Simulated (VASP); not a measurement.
# In4Pt (P1) in VASP: single point with r2SCAN

Aim: the single point of In4Pt with r2SCAN.

All numbers are computed with VASP 6.6.1; they aren't measurements. Logs are shortened: lines on timing, memory, paths and dates and some standing lists are left out, and cuts for length are marked.

## Step 1: The cell of the first run

The typed cell holds 10 atoms: a = 6.388 Å, b = 6.422 Å, c = 5.582 Å, α = 88.84°, β = 89.33°, γ = 90.10°.

## Step 2: Single point, r2SCAN

File POSCAR:

```
In4Pt
1.0
    6.3875033300     -0.0057957700      0.0368076800
   -0.0057957700      6.4216632800      0.0638569400
    0.0330190900      0.0572843500      5.5819854400
In Pt
8 2
Direct
    0.1619860000      0.6214300000      0.2911550000
    0.3266920000      0.1227120000      0.2166220000
    0.8190030000      0.2795570000      0.2169440000
    0.7179890000      0.8118180000      0.2379040000
    0.1661970000      0.3460240000      0.7311650000
    0.3331290000      0.8293080000      0.7735980000
    0.8319420000      0.6960630000      0.7855380000
    0.6585070000      0.1833200000      0.7783130000
    0.0081310000      0.0130580000      0.9957900000
    0.4444490000      0.4762940000      0.9818130000
```

File INCAR.step1:

```
SYSTEM = In4Pt
PREC = Accurate
ENCUT = 520
ISMEAR = -5
SIGMA = 0.0307
LREAL = .False.
LASPH = .True.
NELM = 100
LMAXMIX = 4
NBANDS = 73
GGA = PE
ALGO = Normal
EDIFF = 1E-4
LWAVE = .True.
LCHARG = .False.
```

File INCAR.step2:

```
SYSTEM = In4Pt
PREC = Accurate
ENCUT = 520
EDIFF = 1E-7
ISMEAR = -1
SIGMA = 0.0307
LREAL = .False.
LASPH = .True.
NELM = 100
ALGO = Normal
ISIF = 2
LWAVE = .False.
LCHARG = .False.
LMAXMIX = 4
METAGGA = R2SCAN
LMIXTAU = .True.
LORBIT = 11
NBANDS = 73
ISTART = 1
```

File KPOINTS:

```
Automatic mesh
0
Gamma
  3 3 3
  0 0 0
```

Potentials or basis: VASP PAW PBE potentials, release 64 (In_d, Pt).

On the command line:

```bash
> cat potpaw_PBE.64/In_d/POTCAR potpaw_PBE.64/Pt/POTCAR > POTCAR
> cp INCAR.step1 INCAR
> mpirun -np 1 vasp_std > vasp.out
> cp INCAR.step2 INCAR
> mpirun -np 1 vasp_std > vasp.out
```

OUTCAR:

```text
SYSTEM = In4Pt
   PREC = Accurate
   ENCUT = 520
   EDIFF = 1E-7
   ISMEAR = -1
   LREAL = .False.
   LASPH = .True.
   NELM = 100
   ISIF = 2
   METAGGA = R2SCAN
   LORBIT = 11
   ISTART = 1

 ion  position               nearest neighbor table
   1  0.162  0.621  0.291-  10 2.67   5 3.00   4 3.11   3 3.14   9 3.14   6 3.23   6 3.33   2 3.40
                             2 3.40   7 3.49   7 3.57   5 3.62   4 3.76
   2  0.327  0.123  0.217-   9 2.50  10 2.70   6 3.14   4 3.20   5 3.22   8 3.24   3 3.30   5 3.39
                             3 3.40   1 3.40   1 3.40   6 3.60   8 3.83
   3  0.819  0.280  0.217-   9 2.44   8 2.75  10 3.01   4 3.07   1 3.14   2 3.30   8 3.33   2 3.40
                             4 3.48   5 3.50   7 3.56   5 3.68
   4  0.718  0.812  0.238-   9 2.61   7 2.74   3 3.07   1 3.11  10 3.15   2 3.20   7 3.22   3 3.48
                             8 3.49   6 3.59   1 3.76   6 3.85   8 3.90
   5  0.166  0.346  0.731-  10 2.43   9 2.76   1 3.00   7 3.12   2 3.22   6 3.29   8 3.33   2 3.39
                             8 3.41   6 3.49   3 3.50   1 3.62   3 3.68
   6  0.333  0.829  0.774-  10 2.63   9 2.69   8 3.08   2 3.14   1 3.23   5 3.29   7 3.30   7 3.31
                             1 3.33   5 3.49   4 3.59   2 3.60   4 3.85
   7  0.832  0.696  0.786-   9 2.63   4 2.74  10 3.03   5 3.12   4 3.22   6 3.30   6 3.31   8 3.32
                             8 3.47   1 3.49   3 3.56   1 3.57
   8  0.659  0.183  0.778-  10 2.60   3 2.75   9 2.77   6 3.08   2 3.24   7 3.32   5 3.33   3 3.33
                             5 3.41   7 3.47   4 3.49   2 3.83   4 3.90
   9  0.008  0.013  0.996-   3 2.44   2 2.50   4 2.61   7 2.63   6 2.69   5 2.76   8 2.77   1 3.14

  10  0.444  0.476  0.982-   5 2.43   8 2.60   6 2.63   1 2.67   2 2.70   3 3.01   7 3.03   4 3.15

  LATTYP: Found a triclinic cell.
 ALAT       =     8.5937791269
 B/A-ratio  =     0.6495834881
 C/A-ratio  =     1.0549162861
 COS(alpha) =     0.0060875539
 COS(beta)  =     0.5342381518
 COS(gamma) =     0.6646775442

  Lattice vectors:

 A1 = (  -0.0272233200,  -6.4789476300,  -5.6458423800)
 A2 = (  -0.0330190900,  -0.0572843500,  -5.5819854400)
 A3 = (   6.3932991000,  -6.4274590500,  -0.0270492600)

Analysis of symmetry for initial positions (statically):
=====================================================================
 Subroutine PRICEL returns:
 Original cell was already a primitive cell.

 Routine SETGRP: Setting up the symmetry group for a
 triclinic supercell.

 Subroutine GETGRP returns: Found  1 space group operations
 (whereof  1 operations were pure point group operations)
 out of a pool of  2 trial point group operations.

The static configuration has the point symmetry C_1 .

Analysis of symmetry for dynamics (positions and initial velocities):
=====================================================================
 Subroutine PRICEL returns:
 Original cell was already a primitive cell.

 Routine SETGRP: Setting up the symmetry group for a
 triclinic supercell.

 Subroutine GETGRP returns: Found  1 space group operations
 (whereof  1 operations were pure point group operations)
 out of a pool of  2 trial point group operations.

The dynamic configuration has the point symmetry C_1 .

 Subroutine INISYM returns: Found  1 space group operations
 (whereof  1 operations are pure point group operations),
 and found     1 'primitive' translations

----------------------------------------------------------------------------------------

                                     Primitive cell

  volume of cell :     228.9327

  direct lattice vectors                    reciprocal lattice vectors
     6.387503330 -0.005795770  0.036807680     0.156561173  0.000150526 -0.000927650
    -0.005795770  6.421663280  0.063856940     0.000150526  0.155738933 -0.001599140
     0.033019090  0.057284350  5.581985440    -0.001034088 -0.001782619  0.179172137

  length of vectors
     6.387612010  6.421983384  5.582377021     0.156563994  0.155747216  0.179183989

  position of ions in fractional coordinates (direct lattice)
     0.161986000  0.621430000  0.291155000
     0.326692000  0.122712000  0.216622000
     0.819003000  0.279557000  0.216944000
     0.717989000  0.811818000  0.237904000
     0.166197000  0.346024000  0.731165000
     0.333129000  0.829308000  0.773598000
     0.831942000  0.696063000  0.785538000
     0.658507000  0.183320000  0.778313000
     0.008131000  0.013058000  0.995790000
[... 46 lines left out ...]
  0.333333  0.333333 -0.000000      2.000000
 -0.333333  0.333333  0.000000      2.000000
  0.000000 -0.000000  0.333333      2.000000
  0.333333 -0.000000  0.333333      2.000000
 -0.333333 -0.000000  0.333333      2.000000
 -0.000000  0.333333  0.333333      2.000000
  0.333333  0.333333  0.333333      2.000000
 -0.333333  0.333333  0.333333      2.000000
  0.000000 -0.333333  0.333333      2.000000
  0.333333 -0.333333  0.333333      2.000000
 -0.333333 -0.333333  0.333333      2.000000
   k-points           NKPTS =     14   k-points in BZ     NKDIM =     14   number of bands    NBANDS=     73
   number of dos      NEDOS =    301   number of ions     NIONS =     10
   total plane-waves  NPLWV =  96768
   dimension x,y,z NGX =    48 NGY =   48 NGZ =   42
   dimension x,y,z NGXF=    96 NGYF=   96 NGZF=   84
   ions per type =               8   2
   NGX,Y,Z   is equivalent  to a cutoff of  12.49, 12.43, 12.51 a.u.
   NGXF,Y,Z  is equivalent  to a cutoff of  24.99, 24.85, 25.02 a.u.
 SYSTEM =  In4Pt
   PREC   = accura    normal or accurate (medium, high low for compatibility)
   ISTART =      1    job   : 0-new  1-cont  2-samecut
   ICHARG =      0    charge: 1-file 2-atom 10-const
   ISPIN  =      1    spin polarized calculation?
   LNONCOLLINEAR =      F non collinear calculations
   LSORBIT =      F    spin-orbit coupling
   LASPH  =      T    aspherical Exc in radial PAW
   ENCUT  =  520.0 eV  38.22 Ry    6.18 a.u.  11.88 11.94 10.38*2*pi/ulx,y,z
   NELM   =    100;   NELMIN=  2; NELMDL=  0     # of ELM steps
   EDIFF  = 0.1E-06   stopping-criterion for ELM
   LREAL  =      F    real-space projection
   EDIFFG = 0.1E-05   stopping-criterion for IOM
   NSW    =      0    number of steps for IOM
   IBRION =     -1    ionic relax: 0-MD 1-quasi-New 2-CG
   NFREE  =      0    steps in history (QN), initial steepest desc. (CG)
   ISIF   =      2    stress and relaxation
   ISYM   =      2    0-nonsym 1-usesym 2-fastsym
   POTIM  = 0.5000    time-step for ionic-motion
   TEBEG  =    0.0;   TEEND  =   0.0 temperature during run
   PSTRESS=    0.0 pullay stress
   NELECT =     124.0000    total number of electrons
   NUPDOWN=      -1.0000    fix difference up-down
   EMIN   =  10.00;   EMAX   =-10.00  energy-range for DOS
   EFERMI =   0.00;   METHOD = LEGACY
   ISMEAR =    -1;   SIGMA  =   0.03  broadening in eV -4-tet -1-fermi 0-gaus
   EFERMI_NEDOS =   21; number of points for ismear=-14 and -15
   IALGO  =     38    algorithm
   IMIX   =      4    mixing-type and parameters
     AMIX     =   0.40;   BMIX     =  1.00
     AMIX_MAG =   1.60;   BMIX_MAG =  1.00
  volume/ion in A,a.u.               =      22.89       154.49
  Fermi-wavevector in a.u.,A,eV,Ry     =   1.334482  2.521806 24.229836  1.780843
  Thomas-Fermi vector in A             =   2.463260
   LORBIT       =     11    0 simple, 1 ext, 2 COOP (PROOUT), +10 PAW based schemes
   METAGGA = R2SCAN    functional components
   LHFCALC =     F    Hartree Fock is set to
   AEXX    =    0.0000 exact exchange contribution
   IVDW    =     0    specifies the selected vdW correction
   LEPSILON=     F    determine dielectric tensor
   LRPA    =     F    only Hartree local field effects (RPA)
 non-spin polarized calculation
  energy-cutoff  :      520.00
  volume of cell :      228.93
 maximum number of plane-waves:      6177
   NGX = 23   NGY = 23   NGZ = 21

 number of electron     124.0000011 magnetization

 Free energy of the ion-electron system (eV)
  ---------------------------------------------------
  ext. energy  EPLUGINS =         0.00000000
  ---------------------------------------------------
  free energy    TOTEN  =      -284.10143079 eV

  energy without entropy =     -284.08676413  energy(sigma->0) =     -284.09409746

 E-fermi :   8.2781     XC(G=0): -11.6269

 val. band max:        8.2590005329   @ k =  -0.3333   0.3333   0.0000
 cond. band min:       8.2895699641   @ k =   0.3333   0.3333   0.3333
 fundamental gap:      0.0305694312
 Fermi energy:         8.2781201430

 k-point     1 :       0.0000    0.0000    0.0000
  band No.  band energies     occupation
      1      -7.3503      2.00000
      2      -7.2998      2.00000
      3      -7.2480      2.00000
      4      -7.1597      2.00000
      5      -7.1447      2.00000
      6      -7.1109      2.00000
[... 1053 lines left out ...]
     72      12.7609      0.00000
     73      13.2511      0.00000

------------------------ aborting loop because EDIFF is reached ----------------------------------------

  FORCE on cell =-STRESS in cart. coord.  units (eV):
  Direction    XX          YY          ZZ          XY          YZ          ZX
  --------------------------------------------------------------------------------------
  -------------------------------------------------------------------------------------
  Total       16.7063846     15.2470765     12.6603590      0.6260107      6.5392723      2.1214041
  in kB      116.9190338    106.7061186     88.6030690      4.3811133     45.7648631     14.8465702
  external PRESSURE =     104.0760738 kB  Pullay stress =       0.0000000 kB

 VOLUME and BASIS-vectors are now :
 -----------------------------------------------------------------------------
  energy-cutoff  :      520.00
  volume of cell :      228.93
      direct lattice vectors                 reciprocal lattice vectors
     6.387503330 -0.005795770  0.036807680     0.156561173  0.000150526 -0.000927650
    -0.005795770  6.421663280  0.063856940     0.000150526  0.155738933 -0.001599140
     0.033019090  0.057284350  5.581985440    -0.001034088 -0.001782619  0.179172137

 POSITION                                       TOTAL-FORCE (eV/Angst)
 -----------------------------------------------------------------------------------
      1.04070      4.00635      1.67087        -0.001454      0.511712      0.346965
      2.09319      0.79853      1.22904         1.330946      0.275674      1.962394
      5.23693      1.80290      1.25898        -1.161509      2.675718      2.919565
      4.58931      5.22269      1.40624        -1.571531     -0.809974      2.064522
      1.08372      2.26297      4.10957        -1.924069     -1.066467     -1.834148
      2.14860      5.36792      4.38343         0.233920      0.243581     -1.094840
      5.33594      4.51006      4.45993        -0.552265     -1.158619     -1.955011
      4.23085      1.21799      4.38048         0.163181     -0.658633     -2.364207
      0.08474      0.14085      5.55962         0.531463     -1.447436     -1.983846
      2.86858      3.11227      5.52724         2.951318      1.434443      1.938607
 -----------------------------------------------------------------------------------
    total drift:                                0.000985      0.001229     -0.003026

  FREE ENERGIE OF THE ION-ELECTRON SYSTEM (eV)
  ---------------------------------------------------
  free  energy   TOTEN  =      -284.1014307923 eV

  energy  without entropy=     -284.0867641271  energy(sigma->0) =     -284.09409746

 total charge

# of ion       s       p       d       tot
------------------------------------------
    1        0.946   0.619   9.868  11.433
    2        0.937   0.691   9.893  11.521
    3        0.957   0.699   9.893  11.550
    4        0.942   0.668   9.874  11.484
    5        0.937   0.709   9.900  11.546
    6        0.933   0.675   9.881  11.489
    7        0.950   0.650   9.876  11.476
    8        0.935   0.696   9.885  11.515
    9        0.782   0.631   8.308   9.722
   10        0.754   0.542   8.271   9.567
--------------------------------------------------
tot          9.074   6.579  95.650 111.304
```

It took 16 min on 1 thread of AMD EPYC 9R45 (Zen 5), shared host; peak memory 0.38 GiB.

What came out:

| Item | Value |
| --- | --- |
| Free energy | -284.1014 eV |
| Pressure | 10.4 GPa |
| Largest force | 4.127 eV/Å |
| Band gap on the k mesh | zero (band 62 reaches 8.73 eV, above the bottom of band 63 at 7.96 eV) |
| Valence electrons inside the program's atomic spheres | In 11.43, 11.52, 11.55, 11.48, 11.49; Pt 9.72, 9.57 |

Forces on the atoms (eV/Å):
```
In  -0.001  0.512  0.347
In   1.331  0.276  1.962
In  -1.162  2.676  2.920
In  -1.572 -0.810  2.065
In  -1.924 -1.066 -1.834
In   0.234  0.244 -1.095
In  -0.552 -1.159 -1.955
In   0.163 -0.659 -2.364
Pt   0.531 -1.447 -1.984
Pt   2.951  1.434  1.939
```

Caveat: the k points lie up to 0.38 Å⁻¹ apart; the PAW data sets were made with another functional, which shifts forces and pressure a little; spin-orbit coupling is left out, which moves the levels of the heavy elements; tetrahedron occupations give inexact forces and stress in metals.
